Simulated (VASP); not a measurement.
# CaGa2 (P6/mmm) in VASP: relaxation of volume and atoms at fixed shape with LDA

Aim: the relaxation of volume and atoms at fixed shape of CaGa2 with LDA.

Program: VASP 6.6.1. These are calculated values, not measurements. Logs are shortened: lines on timing, memory, paths and dates and some standing lists are left out, and cuts for length are marked.

**1. The cell of the first run**

It takes space group P6/mmm (No. 191, hexagonal). Conventional cell: a = 4.239 Å, b = 4.239 Å, c = 4.416 Å, α = 90.00°, β = 90.00°, γ = 120.00°. Within 4.5 Å of Ca (site symmetry 6/mmm) lie 12 Ga at 3.30 Å and 8 Ca at 4.24 to 4.42 Å. Within 3.3 Å of Ga (site symmetry -6m2) lie 3 Ga at 2.45 Å and 6 Ca at 3.30 Å.

**2. Relaxation of volume and atoms at fixed shape, LDA**

Contents of INCAR:

```
SYSTEM = CaGa2
PREC = Accurate
ENCUT = 500
EDIFF = 1E-7
ISMEAR = -1
SIGMA = 0.1
LREAL = .FALSE.
LASPH = .TRUE.
NELM = 120
ALGO = Normal
ISIF = 8
LWAVE = .FALSE.
LCHARG = .FALSE.
IBRION = 2
NSW = 80
EDIFFG = -0.01
GGA_COMPAT = .FALSE.
NELMIN = 4
```

Contents of KPOINTS:

```
Automatic mesh
0
G
  5 5 4
  0 0 0
```

Contents of POSCAR:

```
CaGa2
1.0
    4.2388581100      0.0000000000      0.0000000000
   -2.1194290600      3.6709588100      0.0000000000
    0.0000000000      0.0000000000      4.4164090900
Ca Ga
1 2
Direct
    0.0000000000      0.0000000000      0.0000000000
    0.3333333303      0.6666666685      0.5000000011
    0.6666666707      0.3333333288      0.5000000011
```

Potentials or basis: VASP PAW LDA potentials, release 64 (Ca_sv, Ga_d).

Run with:

```sh
> cat potpaw_LDA.64/Ca_sv/POTCAR potpaw_LDA.64/Ga_d/POTCAR > POTCAR
> mpirun -np 1 vasp_std > vasp.out
```

OUTCAR:

```text
SYSTEM = CaGa2
   PREC = Accurate
   ENCUT = 500
   EDIFF = 1E-7
   ISMEAR = -1
   LREAL = .FALSE.
   LASPH = .TRUE.
   NELM = 120
   ISIF = 8
   IBRION = 2
   NSW = 80
   EDIFFG = -0.01
   NELMIN = 4

 ion  position               nearest neighbor table
   1  0.000  0.000  0.000-
   2  0.333  0.667  0.500-   3 2.45   3 2.45   3 2.45
   3  0.667  0.333  0.500-   2 2.45   2 2.45   2 2.45

  LATTYP: Found a hexagonal cell.
 ALAT       =     4.2388581100
 C/A-ratio  =     1.0418865117

  Lattice vectors:

 A1 = (   4.2388581100,   0.0000000000,   0.0000000000)
 A2 = (  -2.1194290600,   3.6709588100,   0.0000000000)
 A3 = (   0.0000000000,   0.0000000000,   4.4164090900)

Analysis of symmetry for initial positions (statically):
=====================================================================
 Subroutine PRICEL returns:
 Original cell was already a primitive cell.

 Routine SETGRP: Setting up the symmetry group for a
 hexagonal supercell.

 Subroutine GETGRP returns: Found 24 space group operations
 (whereof 24 operations were pure point group operations)
 out of a pool of 24 trial point group operations.

The static configuration has the point symmetry D_6h.

Analysis of symmetry for dynamics (positions and initial velocities):
=====================================================================
 Subroutine PRICEL returns:
 Original cell was already a primitive cell.

 Routine SETGRP: Setting up the symmetry group for a
 hexagonal supercell.

 Subroutine GETGRP returns: Found 24 space group operations
 (whereof 24 operations were pure point group operations)
 out of a pool of 24 trial point group operations.

The dynamic configuration has the point symmetry D_6h.

 Subroutine INISYM returns: Found 24 space group operations
 (whereof 24 operations are pure point group operations),
 and found     1 'primitive' translations

----------------------------------------------------------------------------------------

                                     Primitive cell

  volume of cell :      68.7223

  direct lattice vectors                    reciprocal lattice vectors
     4.238858110  0.000000000  0.000000000     0.235912591  0.136204198  0.000000000
    -2.119429060  3.670958810  0.000000000     0.000000000  0.272408396  0.000000000
     0.000000000  0.000000000  4.416409090     0.000000000  0.000000000  0.226428299

  length of vectors
     4.238858110  4.238858116  4.416409090     0.272408396  0.272408396  0.226428299

  position of ions in fractional coordinates (direct lattice)
     0.000000000  0.000000000  0.000000000
     0.333333330  0.666666668  0.500000001
     0.666666671  0.333333329  0.500000001

  ion indices of the primitive-cell ions
   primitive index   ion index
                 1           1
                 2           2
                 3           3

----------------------------------------------------------------------------------------

 KPOINTS: Automatic mesh

Automatic generation of k-mesh.
 Grid dimensions read from file:
 generate k-points for:    5    5    4

 Generating k-lattice:

  Cartesian coordinates                     Fractional coordinates (reciprocal lattice)
     0.047182518  0.027240840  0.000000000     0.200000000 -0.000000000  0.000000000
     0.000000000  0.054481679  0.000000000     0.000000000  0.200000000  0.000000000
     0.000000000  0.000000000  0.056607075     0.000000000  0.000000000  0.250000000

  Length of vectors
     0.054481679  0.054481679  0.056607075

  Shift w.r.t. Gamma in fractional coordinates (k-lattice)
     0.000000000  0.000000000  0.000000000

 Subroutine IBZKPT returns following result:
 ===========================================

 Found     15 irreducible k-points:

 Following reciprocal coordinates:
            Coordinates               Weight
  0.000000  0.000000  0.000000      1.000000
  0.200000  0.000000  0.000000      6.000000
  0.400000  0.000000  0.000000      6.000000
  0.200000  0.200000  0.000000      6.000000
  0.400000  0.200000  0.000000      6.000000
  0.000000  0.000000  0.250000      2.000000
  0.200000  0.000000  0.250000     12.000000
  0.400000  0.000000  0.250000     12.000000
  0.200000  0.200000  0.250000     12.000000
  0.400000  0.200000  0.250000     12.000000
  0.000000  0.000000  0.500000      1.000000
  0.200000  0.000000  0.500000      6.000000
  0.400000  0.000000  0.500000      6.000000
  0.200000  0.200000  0.500000      6.000000
  0.400000  0.200000  0.500000      6.000000
   k-points           NKPTS =     15   k-points in BZ     NKDIM =     15   number of bands    NBANDS=     22
   number of dos      NEDOS =    301   number of ions     NIONS =      3
   total plane-waves  NPLWV =  32768
   dimension x,y,z NGX =    32 NGY =   32 NGZ =   32
   dimension x,y,z NGXF=    64 NGYF=   64 NGZF=   64
   ions per type =               1   2
   NGX,Y,Z   is equivalent  to a cutoff of  12.55, 12.55, 12.05 a.u.
   NGXF,Y,Z  is equivalent  to a cutoff of  25.10, 25.10, 24.09 a.u.
 SYSTEM =  CaGa2
   PREC   = accura    normal or accurate (medium, high low for compatibility)
   ISTART =      0    job   : 0-new  1-cont  2-samecut
   ICHARG =      2    charge: 1-file 2-atom 10-const
   ISPIN  =      1    spin polarized calculation?
   LNONCOLLINEAR =      F non collinear calculations
   LSORBIT =      F    spin-orbit coupling
   LASPH  =      T    aspherical Exc in radial PAW
   ENCUT  =  500.0 eV  36.75 Ry    6.06 a.u.   7.73  7.73  8.05*2*pi/ulx,y,z
   NELM   =    120;   NELMIN=  4; NELMDL= -5     # of ELM steps
   EDIFF  = 0.1E-06   stopping-criterion for ELM
   LREAL  =      F    real-space projection
   EDIFFG = -.1E-01   stopping-criterion for IOM
   NSW    =     80    number of steps for IOM
   IBRION =      2    ionic relax: 0-MD 1-quasi-New 2-CG
   NFREE  =      1    steps in history (QN), initial steepest desc. (CG)
   ISIF   =      8    stress and relaxation
   ISYM   =      2    0-nonsym 1-usesym 2-fastsym
   POTIM  = 0.5000    time-step for ionic-motion
   TEBEG  =    0.0;   TEEND  =   0.0 temperature during run
   PSTRESS=    0.0 pullay stress
   NELECT =      36.0000    total number of electrons
   NUPDOWN=      -1.0000    fix difference up-down
   EMIN   =  10.00;   EMAX   =-10.00  energy-range for DOS
   EFERMI =   0.00;   METHOD = LEGACY
   ISMEAR =    -1;   SIGMA  =   0.10  broadening in eV -4-tet -1-fermi 0-gaus
   EFERMI_NEDOS =   21; number of points for ismear=-14 and -15
   IALGO  =     38    algorithm
   IMIX   =      4    mixing-type and parameters
     AMIX     =   0.40;   BMIX     =  1.00
     AMIX_MAG =   1.60;   BMIX_MAG =  1.00
  volume/ion in A,a.u.               =      22.91       154.59
  Fermi-wavevector in a.u.,A,eV,Ry     =   1.319704  2.493878 23.696150  1.741618
  Thomas-Fermi vector in A             =   2.449583
   LORBIT       =      0    0 simple, 1 ext, 2 COOP (PROOUT), +10 PAW based schemes
   GGA     = CA    functional components
   LHFCALC =     F    Hartree Fock is set to
   AEXX    =    0.0000 exact exchange contribution
   IVDW    =     0    specifies the selected vdW correction
   LEPSILON=     F    determine dielectric tensor
   LRPA    =     F    only Hartree local field effects (RPA)
 conjugate gradient relaxation of ions
 non-spin polarized calculation
  energy-cutoff  :      500.00
  volume of cell :       68.72
 maximum number of plane-waves:      1768
 NGX is ok and might be reduce to    32

--------------------------------------- Ionic step        1  -------------------------------------------

 number of electron      35.9999998 magnetization

 Free energy of the ion-electron system (eV)
  ---------------------------------------------------
  ext. energy  EPLUGINS =         0.00000000
  ---------------------------------------------------
  free energy    TOTEN  =       -10.96482564 eV

  energy without entropy =      -10.91847144  energy(sigma->0) =      -10.94164854

------------------------ aborting loop because EDIFF is reached ----------------------------------------

  FORCE on cell =-STRESS in cart. coord.  units (eV):
  Direction    XX          YY          ZZ          XY          YZ          ZX
  --------------------------------------------------------------------------------------
  -------------------------------------------------------------------------------------
  Total       -1.3970420     -1.3970420     -1.4952139      0.0000000     -0.0000000      0.0000000
  in kB      -32.5703439    -32.5703439    -34.8591051      0.0000000     -0.0000000      0.0000000
  external PRESSURE =     -33.3332643 kB  Pullay stress =       0.0000000 kB

 VOLUME and BASIS-vectors are now :
 -----------------------------------------------------------------------------
  energy-cutoff  :      500.00
  volume of cell :       68.72
      direct lattice vectors                 reciprocal lattice vectors
     4.238858110  0.000000000  0.000000000     0.235912591  0.136204198  0.000000000
    -2.119429060  3.670958810  0.000000000     0.000000000  0.272408396  0.000000000
     0.000000000  0.000000000  4.416409090     0.000000000  0.000000000  0.226428299
[... 38 lines left out ...]
 POSITION                                       TOTAL-FORCE (eV/Angst)
 -----------------------------------------------------------------------------------
      0.00000      0.00000      0.00000         0.000000     -0.000000      0.000000
     -0.00000      2.39104      2.15743         0.000000     -0.000000      0.000000
      2.07070      1.19552      2.15743        -0.000000      0.000000      0.000000
 -----------------------------------------------------------------------------------
    total drift:                               -0.000002      0.000002     -0.000005

  FREE ENERGIE OF THE ION-ELECTRON SYSTEM (eV)
  ---------------------------------------------------
  free  energy   TOTEN  =       -11.0085937727 eV

  energy  without entropy=      -10.9633911809  energy(sigma->0) =      -10.98599248

--------------------------------------- Ionic step        3  -------------------------------------------

 number of electron      36.0000013 magnetization

 Free energy of the ion-electron system (eV)
  ---------------------------------------------------
  ext. energy  EPLUGINS =         0.00000000
  ---------------------------------------------------
  free energy    TOTEN  =       -11.00953960 eV

  energy without entropy =      -10.96424453  energy(sigma->0) =      -10.98689206

 E-fermi :   4.2762     XC(G=0): -10.4593

 val. band max:        4.1026996108   @ k =   0.4000   0.0000   0.0000
 cond. band min:       4.3254026828   @ k =   0.0000   0.0000   0.0000
 fundamental gap:      0.2227030720
 Fermi energy:         4.2761737775

 k-point     1 :       0.0000    0.0000    0.0000
  band No.  band energies     occupation
      1     -36.1824      2.00000
      2     -17.5196      2.00000
      3     -17.4766      2.00000
      4     -17.4766      2.00000
      5     -10.6530      2.00000
      6     -10.5261      2.00000
[... 14 lines left out ...]
     21       8.0858      0.00000
     22       8.0858      0.00000
[... 370 lines left out ...]
 POSITION                                       TOTAL-FORCE (eV/Angst)
 -----------------------------------------------------------------------------------
      0.00000      0.00000      0.00000        -0.000000      0.000000      0.000000
     -0.00000      2.39786      2.16359        -0.000000      0.000000      0.000000
      2.07660      1.19893      2.16359         0.000000     -0.000000      0.000000
 -----------------------------------------------------------------------------------
    total drift:                               -0.000002      0.000002     -0.000005

  FREE ENERGIE OF THE ION-ELECTRON SYSTEM (eV)
  ---------------------------------------------------
  free  energy   TOTEN  =       -11.0095395980 eV

  energy  without entropy=      -10.9642445307  energy(sigma->0) =      -10.98689206

 reached required accuracy - stopping structural energy minimisation
```

Wall time 46 s (1 thread of Intel Xeon (Emerald Rapids), shared host); peak memory 0.17 GiB.

Results:

```yaml
Free_energy: -11.0095 eV
Relaxed_volume: 21.55 Å³/atom
Relaxed_cell: a = 4.153 Å, b = 4.153 Å, c = 4.327 Å, α = 90.00°, β = 90.00°, γ = 120.00°
Space_group_after_relaxing_to_0.1_Å: P6/mmm (No. 191)
Energy_gained_by_relaxing: 14.9 meV/atom
Ionic_steps: 3
Pressure_after_relaxing: 0.0 GPa
Band_gap_on_the_k_mesh: zero (bands 18 and 19 overlap by 1.86 eV)
```

The path:
```tsv
step	energy change (eV)	largest force (eV/Å)	pressure (GPa)	volume (Å³)
1	0.0000	0.0000	-3.33	68.72
2	-0.0438	0.0000	0.55	64.09
3	-0.0447	0.0000	-0.01	64.64
```

Final structure:
```xyz
3
Lattice="4.1532 0.0000 0.0000 -2.0766 3.5968 0.0000 0.0000 0.0000 4.3272" Properties=species:S:1:pos:R:3 pbc="T T T"
Ca    0.0000    0.0000    0.0000
Ga    0.0000    2.3979    2.1636
Ga    2.0766    1.1989    2.1636
```

The gap in the log of VASP goes by the Fermi energy; the results here count the filled bands.